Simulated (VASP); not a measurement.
Here is a VASP 6.6.1 calculation.

Contents of INCAR:

```
PREC     = Accurate       # precision mode
ENCUT    = 500            # plane-wave cutoff, eV
EDIFF    = 1E-6           # SCF threshold, eV
ISMEAR   = 0              # smearing method
SIGMA    = 0.1            # smearing width, eV
LREAL    = False          # projectors in reciprocal space
LASPH    = True           # aspherical terms in the spheres
NELM     = 120            # most SCF steps
ALGO     = Normal         # electronic algorithm
ISIF     = 2              # what is computed and relaxed
LWAVE    = False          # write WAVECAR
LCHARG   = True           # write CHGCAR
GGA      = PE             # functional
LELF     = True           # ELF
LVHAR    = True         
NBANDS   = 20             # bands
GGA_COMPAT= False
```

File KPOINTS:

```
Automatic mesh
0
Gamma
  6 6 4
```

File POSCAR:

```
TiGe
1.0
    2.3055614838     -1.8637035525      0.0000000000
    2.3055614838      1.8637035525      0.0000000000
   -0.3742807600      0.0000000000      3.7610618357
Ti Ge
1 1
Direct
    0.5000000000      0.5000000000      0.0000000000
    0.0000000000      0.0000000000      0.5000000000
```

Potentials or basis: VASP PAW PBE potentials, release 64 (Ti_sv, Ge_d).

Command:

```sh
$ cat potpaw_PBE.64/Ti_sv/POTCAR potpaw_PBE.64/Ge_d/POTCAR > POTCAR
$ mpirun -np 1 vasp_std > vasp.out
```

Question: Estimate the pressure.

Answer: 0.2 GPa.

Question: Estimate the band gap on the k mesh.

Answer: Zero (bands 13 and 14 overlap by 0.47 eV).

Stress tensor (GPa, compression positive):
```
 0.19  0.00  0.52
 0.00  0.48  0.00
 0.52  0.00 -0.05
```

Caveat: the k points lie up to 0.42 Å⁻¹ apart.

The PBE single point behind this (2 atoms in its input) took 29 s of wall time on one MPI rank of Intel Xeon (Emerald Rapids). The host was shared with other jobs.
